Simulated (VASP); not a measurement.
# Sr (Fm-3m) in VASP: notebook

The runs below take Sr through single point, relaxation of cell and atoms, with LDA, PBE.

All numbers are computed with VASP 6.6.1; they aren't measurements. Logs are shortened: lines on timing, memory, paths and dates and some standing lists are left out, and cuts for length are marked.

**1. The cell of the first run**

It takes space group Fm-3m (No. 225, cubic). The conventional cell has a = 5.694 Å, b = 5.694 Å, c = 5.694 Å, α = 90.00°, β = 90.00°, γ = 90.00°. Sr (site symmetry m-3m) has 12 Sr at 4.03 Å within 5.3 Å.

**2. Single point, LDA**

File INCAR:

```
PREC = Accurate
ENCUT = 520
EDIFF = 1E-7
ISMEAR = -1
SIGMA = 0.05
LREAL = False
LASPH = True
NELM = 100
ALGO = Normal
ISIF = 2
LWAVE = False
LCHARG = False
NBANDS = 11
```

File KPOINTS:

```
Automatic mesh
0
Gamma
  20 20 20
```

File POSCAR:

```
Sr
1.0
    0.0000000000      2.8472169528      2.8472169528
    2.8472169528      0.0000000000      2.8472169528
    2.8472169528      2.8472169528      0.0000000000
Sr
1
Direct
    0.0000000000      0.0000000000      0.0000000000
```

Potentials or basis: VASP PAW LDA potentials, release 64 (Sr_sv).

Started as:

```
$ cat potpaw_LDA.64/Sr_sv/POTCAR > POTCAR
$ mpirun -np 1 vasp_std > vasp.out
```

OUTCAR:

```text
PREC = Accurate
   ENCUT = 520
   EDIFF = 1E-7
   ISMEAR = -1
   LREAL = False
   LASPH = True
   NELM = 100
   ISIF = 2

 ion  position               nearest neighbor table
   1  0.000  0.000  0.000-

  LATTYP: Found a face centered cubic cell.
 ALAT       =     5.6944339056

  Lattice vectors:

 A1 = (   0.0000000000,   2.8472169528,   2.8472169528)
 A2 = (   2.8472169528,   0.0000000000,   2.8472169528)
 A3 = (   2.8472169528,   2.8472169528,   0.0000000000)

Analysis of symmetry for initial positions (statically):
=====================================================================
 Subroutine PRICEL returns:
 Original cell was already a primitive cell.

 Routine SETGRP: Setting up the symmetry group for a
 face centered cubic supercell.

 Subroutine GETGRP returns: Found 48 space group operations
 (whereof 48 operations were pure point group operations)
 out of a pool of 48 trial point group operations.

The static configuration has the point symmetry O_h .

Analysis of symmetry for dynamics (positions and initial velocities):
=====================================================================
 Subroutine PRICEL returns:
 Original cell was already a primitive cell.

 Routine SETGRP: Setting up the symmetry group for a
 face centered cubic supercell.

 Subroutine GETGRP returns: Found 48 space group operations
 (whereof 48 operations were pure point group operations)
 out of a pool of 48 trial point group operations.

The dynamic configuration has the point symmetry O_h .

 Subroutine INISYM returns: Found 48 space group operations
 (whereof 48 operations are pure point group operations),
 and found     1 'primitive' translations

----------------------------------------------------------------------------------------

                                     Primitive cell

  volume of cell :      46.1628

  direct lattice vectors                    reciprocal lattice vectors
     0.000000000  2.847216953  2.847216953    -0.175610081  0.175610081  0.175610081
     2.847216953  0.000000000  2.847216953     0.175610081 -0.175610081  0.175610081
     2.847216953  2.847216953  0.000000000     0.175610081  0.175610081 -0.175610081

  length of vectors
     4.026572830  4.026572830  4.026572830     0.304165583  0.304165583  0.304165583

  position of ions in fractional coordinates (direct lattice)
     0.000000000  0.000000000  0.000000000

  ion indices of the primitive-cell ions
   primitive index   ion index
                 1           1

----------------------------------------------------------------------------------------

 KPOINTS: Automatic mesh

Automatic generation of k-mesh.
 Grid dimensions read from file:
 generate k-points for:   20   20   20

 Generating k-lattice:

  Cartesian coordinates                     Fractional coordinates (reciprocal lattice)
    -0.008780504  0.008780504  0.008780504     0.050000000  0.000000000  0.000000000
     0.008780504 -0.008780504  0.008780504     0.000000000  0.050000000  0.000000000
     0.008780504  0.008780504 -0.008780504     0.000000000  0.000000000  0.050000000

  Length of vectors
     0.015208279  0.015208279  0.015208279

  Shift w.r.t. Gamma in fractional coordinates (k-lattice)
     0.000000000  0.000000000  0.000000000

 Subroutine IBZKPT returns following result:
 ===========================================

 Found    256 irreducible k-points:

 Following reciprocal coordinates:
            Coordinates               Weight
  0.000000  0.000000  0.000000      1.000000
  0.050000  0.000000  0.000000      8.000000
  0.100000  0.000000  0.000000      8.000000
  0.150000  0.000000  0.000000      8.000000
  0.200000  0.000000  0.000000      8.000000
  0.250000  0.000000  0.000000      8.000000
[... 16 lines left out ...]
 -0.400000  0.050000  0.000000     24.000000
 -0.350000  0.050000  0.000000     24.000000
 [... further k-points ...]
   k-points           NKPTS =    256   k-points in BZ     NKDIM =    256   number of bands    NBANDS=     11
   number of dos      NEDOS =    301   number of ions     NIONS =      1
   total plane-waves  NPLWV =  27000
   dimension x,y,z NGX =    30 NGY =   30 NGZ =   30
   dimension x,y,z NGXF=    60 NGYF=   60 NGZF=   60
   ions per type =               1
   NGX,Y,Z   is equivalent  to a cutoff of  12.39, 12.39, 12.39 a.u.
   NGXF,Y,Z  is equivalent  to a cutoff of  24.77, 24.77, 24.77 a.u.
 SYSTEM =  unknown system
   PREC   = accura    normal or accurate (medium, high low for compatibility)
   ISTART =      0    job   : 0-new  1-cont  2-samecut
   ICHARG =      2    charge: 1-file 2-atom 10-const
   ISPIN  =      1    spin polarized calculation?
   LNONCOLLINEAR =      F non collinear calculations
   LSORBIT =      F    spin-orbit coupling
   LASPH  =      T    aspherical Exc in radial PAW
   ENCUT  =  520.0 eV  38.22 Ry    6.18 a.u.   7.49  7.49  7.49*2*pi/ulx,y,z
   NELM   =    100;   NELMIN=  2; NELMDL= -5     # of ELM steps
   EDIFF  = 0.1E-06   stopping-criterion for ELM
   LREAL  =      F    real-space projection
   EDIFFG = 0.1E-05   stopping-criterion for IOM
   NSW    =      0    number of steps for IOM
   IBRION =     -1    ionic relax: 0-MD 1-quasi-New 2-CG
   NFREE  =      0    steps in history (QN), initial steepest desc. (CG)
   ISIF   =      2    stress and relaxation
   ISYM   =      2    0-nonsym 1-usesym 2-fastsym
   POTIM  = 0.5000    time-step for ionic-motion
   TEBEG  =    0.0;   TEEND  =   0.0 temperature during run
   PSTRESS=    0.0 pullay stress
   NELECT =      10.0000    total number of electrons
   NUPDOWN=      -1.0000    fix difference up-down
   EMIN   =  10.00;   EMAX   =-10.00  energy-range for DOS
   EFERMI =   0.00;   METHOD = LEGACY
   ISMEAR =    -1;   SIGMA  =   0.05  broadening in eV -4-tet -1-fermi 0-gaus
   EFERMI_NEDOS =   21; number of points for ismear=-14 and -15
   IALGO  =     38    algorithm
   IMIX   =      4    mixing-type and parameters
     AMIX     =   0.40;   BMIX     =  1.00
     AMIX_MAG =   1.60;   BMIX_MAG =  1.00
  volume/ion in A,a.u.               =      46.16       311.52
  Fermi-wavevector in a.u.,A,eV,Ry     =   0.983205  1.857989 13.152656  0.966693
  Thomas-Fermi vector in A             =   2.114346
   LORBIT       =      0    0 simple, 1 ext, 2 COOP (PROOUT), +10 PAW based schemes
   GGA     = CA    functional components
   LHFCALC =     F    Hartree Fock is set to
   AEXX    =    0.0000 exact exchange contribution
   IVDW    =     0    specifies the selected vdW correction
   LEPSILON=     F    determine dielectric tensor
   LRPA    =     F    only Hartree local field effects (RPA)
 non-spin polarized calculation
  energy-cutoff  :      520.00
  volume of cell :       46.16
 maximum number of plane-waves:      1266
 NGX is ok and might be reduce to    30

 number of electron      10.0000000 magnetization

 Free energy of the ion-electron system (eV)
  ---------------------------------------------------
  ext. energy  EPLUGINS =         0.00000000
  ---------------------------------------------------
  free energy    TOTEN  =        -1.89561008 eV

  energy without entropy =       -1.88825714  energy(sigma->0) =       -1.89193361

 E-fermi :   2.0789     XC(G=0):  -8.1254

 val. band max:        2.0411685763   @ k =  -0.3000   0.4000   0.2000
 cond. band min:       2.0886359850   @ k =  -0.4000   0.3000   0.0000
 fundamental gap:      0.0474674087
 Fermi energy:         2.0788572745

 k-point     1 :       0.0000    0.0000    0.0000
  band No.  band energies     occupation
      1     -34.0823      2.00000
      2     -16.0162      2.00000
      3     -16.0162      2.00000
      4     -16.0162      2.00000
      5      -1.8616      2.00000
      6       4.4787      0.00000
      7       4.4787      0.00000
      8       4.4787      0.00000
      9       6.2409      0.00000
     10       6.2409      0.00000
     11       9.7710      0.00000

 k-point     2 :       0.0500    0.0000    0.0000
  band No.  band energies     occupation
      1     -34.0815      2.00000
      2     -16.0257      2.00000
      3     -16.0174      2.00000
      4     -16.0174      2.00000
      5      -1.8129      2.00000
      6       4.4047      0.00000
      7       4.5030      0.00000
      8       4.5030      0.00000
      9       6.2063      0.00000
     10       6.2063      0.00000
     11       9.9008      0.00000

 k-point     3 :       0.1000    0.0000    0.0000
  band No.  band energies     occupation
      1     -34.0792      2.00000
      2     -16.0532      2.00000
      3     -16.0209      2.00000
      4     -16.0209      2.00000
      5      -1.6690      2.00000
      6       4.2061      0.00000
      7       4.5683      0.00000
      8       4.5683      0.00000
      9       6.1218      0.00000
     10       6.1218      0.00000
     11      10.2454      0.00000

 k-point     4 :       0.1500    0.0000    0.0000
  band No.  band energies     occupation
      1     -34.0756      2.00000
      2     -16.0955      2.00000
      3     -16.0264      2.00000
      4     -16.0264      2.00000
      5      -1.4368      2.00000
      6       3.9327      0.00000
      7       4.6477      0.00000
      8       4.6477      0.00000
      9       6.0410      0.00000
     10       6.0410      0.00000
     11      10.4856      0.00000
[... 239 lines left out ...]
 k-point    22 :      -0.4500    0.0500    0.0000
  band No.  band energies     occupation
      1     -34.0497      2.00000
      2     -16.3791      2.00000
      3     -16.0720      2.00000
      4     -16.0650      2.00000
      5       0.7835      2.00000
      6       2.4734      0.00075
      7       4.2369      0.00000
      8       4.3433      0.00000
      9       7.3788      0.00000
     10       7.5622      0.00000
     11       8.6516      0.00000

 k-point    23 :      -0.4000    0.0500    0.0000
  band No.  band energies     occupation
      1     -34.0516      2.00000
      2     -16.3597      2.00000
      3     -16.0707      2.00000
      4     -16.0608      2.00000
      5       0.5634      2.00000
      6       2.5844      0.00008
      7       4.2808      0.00000
      8       4.3890      0.00000
      9       7.0693      0.00000
     10       7.4240      0.00000
     11       8.7733      0.00000

 k-point    24 :      -0.3500    0.0500    0.0000
  band No.  band energies     occupation
      1     -34.0548      2.00000
      2     -16.3253      2.00000
      3     -16.0670      2.00000
      4     -16.0547      2.00000
      5       0.2211      2.00000
      6       2.7587      0.00000
      7       4.3581      0.00000
      8       4.4731      0.00000
      9       6.6875      0.00000
     10       7.1409      0.00000
     11       8.9792      0.00000

 [... further k-points ...]

------------------------ aborting loop because EDIFF is reached ----------------------------------------

  FORCE on cell =-STRESS in cart. coord.  units (eV):
  Direction    XX          YY          ZZ          XY          YZ          ZX
  --------------------------------------------------------------------------------------
  -------------------------------------------------------------------------------------
  Total        0.2263559      0.2263559      0.2263559     -0.0000000      0.0000000      0.0000000
  in kB        7.8561665      7.8561665      7.8561665     -0.0000000      0.0000000      0.0000000
  external PRESSURE =       7.8561665 kB  Pullay stress =       0.0000000 kB

 VOLUME and BASIS-vectors are now :
 -----------------------------------------------------------------------------
  energy-cutoff  :      520.00
  volume of cell :       46.16
      direct lattice vectors                 reciprocal lattice vectors
     0.000000000  2.847216953  2.847216953    -0.175610081  0.175610081  0.175610081
     2.847216953  0.000000000  2.847216953     0.175610081 -0.175610081  0.175610081
     2.847216953  2.847216953  0.000000000     0.175610081  0.175610081 -0.175610081

 POSITION                                       TOTAL-FORCE (eV/Angst)
 -----------------------------------------------------------------------------------
      0.00000      0.00000      0.00000         0.000000      0.000000      0.000000
 -----------------------------------------------------------------------------------
    total drift:                               -0.000000     -0.000000     -0.000000

  FREE ENERGIE OF THE ION-ELECTRON SYSTEM (eV)
  ---------------------------------------------------
  free  energy   TOTEN  =        -1.8956100797 eV

  energy  without entropy=       -1.8882571373  energy(sigma->0) =       -1.89193361
```

Run time: 1.8 min. Hardware: 1 thread of Oxide Virtual Turin-like, shared host; peak memory 0.21 GiB.

Results:

```
Free energy : -1.8956 eV
Pressure    : 0.8 GPa
```

**3. Relaxation of cell and atoms, LDA**

This run uses another cell than the first one, of 48.92 Å³/atom.

File INCAR:

```
SYSTEM = Sr
ALGO = Normal
EDIFF = 1E-6
EDIFFG = -0.005
ENCUT = 600
GGA = CA
IBRION = 2
ISIF = 3
ISMEAR = -1
LASPH = .True.
LCHARG = .False.
LREAL = .False.
LWAVE = .False.
NELM = 80
NSW = 60
PREC = Accurate
SIGMA = 0.05
```

File KPOINTS:

```
k-points
0
Gamma
  13 13 13
  0 0 0
```

File POSCAR:

```
Sr
1.0
    0.0000000000      2.9028904989      2.9028904989
    2.9028904989      0.0000000000      2.9028904989
    2.9028904989      2.9028904989      0.0000000000
Sr
1
Direct
    0.0000000000      0.0000000000      0.0000000000
```

Potentials or basis: VASP PAW LDA potentials, release 64 (Sr_sv).

Started as:

```
$ cat potpaw_LDA.64/Sr_sv/POTCAR > POTCAR
$ mpirun -np 1 vasp_std > vasp.out
```

Run time: 2.4 min. Hardware: 1 thread of Oxide Virtual Turin-like, shared host; peak memory 0.17 GiB.

The run converged. Its results:

```yaml
Free_energy: -1.9015 eV
Relaxed_volume: 48.58 Å³/atom
Relaxed_cell: a = 4.096 Å, b = 4.096 Å, c = 4.096 Å, α = 60.00°, β = 60.00°, γ = 60.00°
Space_group_after_relaxing_to_0.1_Å: Fm-3m (No. 225)
Energy_gained_by_relaxing: 0.1 meV/atom
Ionic_steps: 4
Pressure_after_relaxing: 0.0 GPa
```

Final structure:
```cif
data_structure
_symmetry_space_group_name_H-M 'P 1'
_symmetry_Int_Tables_number 1
_cell_length_a 4.0958
_cell_length_b 4.0958
_cell_length_c 4.0958
_cell_angle_alpha 60.000
_cell_angle_beta 60.000
_cell_angle_gamma 60.000
_cell_volume 48.58
loop_
_atom_site_label
_atom_site_type_symbol
_atom_site_fract_x
_atom_site_fract_y
_atom_site_fract_z
_atom_site_occupancy
Sr1 Sr 0.00000 0.00000 0.00000 1
```

Levels at points of the mesh, in eV from the Fermi level:
```csv
k point,band 1,band 2,band 3,band 4,band 5,band 6,band 7,band 8,band 9
"(0.00, 0.00, 0.00)",-36.25,-18.21,-18.21,-18.21,-3.87,2.34,2.34,2.34,4.01
```

**4. Single point, PBE**

This run uses another cell than the first one, of 19.44 Å³/atom.

File INCAR:

```
SYSTEM = Sr
PREC = Accurate
ENCUT = 520
EDIFF = 1E-7
ISMEAR = -4
SIGMA = 0.1
LREAL = .False.
LASPH = .True.
NELM = 100
ALGO = Normal
ISIF = 2
LWAVE = .False.
LCHARG = .False.
GGA = PE
NBANDS = 11
ISYM = 0
```

File KPOINTS:

```
Automatic mesh
0
Gamma
  13 13 13
  0.5 0.5 0.5
```

File POSCAR:

```
Sr
1.0
    0.0000000000      2.1340242794      2.1340242794
    2.1340242794      0.0000000000      2.1340242794
    2.1340242794      2.1340242794      0.0000000000
Sr
1
Direct
    0.0000000000      0.0000000000      0.0000000000
```

Potentials or basis: VASP PAW PBE potentials, release 64 (Sr_sv).

Started as:

```
$ cat potpaw_PBE.64/Sr_sv/POTCAR > POTCAR
$ mpirun -np 1 vasp_std > vasp.out
```

Run time: 15 min. Hardware: 1 thread of Oxide Virtual Turin-like, shared host; peak memory 0.98 GiB.

It converged, with:

```yaml
Free_energy: 1.3602 eV
Pressure: 52.9 GPa
Band_gap_on_the_k_mesh: zero (bands 5 and 6 overlap by 2.61 eV)
```

Levels at points of the mesh, in eV from the Fermi level:
```
           k point  band 1  band 2  band 3  band 4  band 5  band 6  band 7  band 8  band 9  band 10
(0.50, 0.50, 0.50)  -35.19  -19.78  -16.36  -16.36   -1.60    2.92    2.92    5.41   10.89    10.89
(0.50, 0.00, 0.00)  -35.19  -19.78  -16.36  -16.36   -1.60    2.92    2.92    5.41   10.89    10.89
(0.00, 0.00, 0.50)  -35.19  -19.79  -16.36  -16.36   -1.60    2.92    2.92    5.40   10.89    10.89
(0.00, 0.50, 0.00)  -35.19  -19.78  -16.36  -16.36   -1.60    2.92    2.92    5.41   10.89    10.89
```

Caveat: the cell stands under pressure; tetrahedron occupations give inexact forces and stress in metals.

**5. The runs side by side**

```csv
task,level,potentials or basis,cell,k mesh,cutoff (eV),smearing,pressure (GPa)
single point,LDA,"VASP PAW LDA potentials, release 64 (Sr_sv)","a = 4.027 Å, angles 60.0°, 1 atom",20 × 20 × 20,520,fermi-dirac 0.05 eV,0.8
relaxation of cell and atoms,LDA,"VASP PAW LDA potentials, release 64 (Sr_sv)","relaxed from a = 4.105 Å, angles 60.0°, 1 atom",13 × 13 × 13,600,fermi-dirac 0.05 eV,0.0
single point,PBE,"VASP PAW PBE potentials, release 64 (Sr_sv)","a = 3.018 Å, angles 60.0°, 1 atom","13 × 13 × 13, shifted",520,tetrahedron,52.9
```

Alike in all rows: no spin polarisation.

Caveats: the cell stands under pressure (at least some runs); tetrahedron occupations give inexact forces and stress in metals (at least some runs).

Total energies depend on the potentials used, so only differences within one code and one set of settings carry meaning.
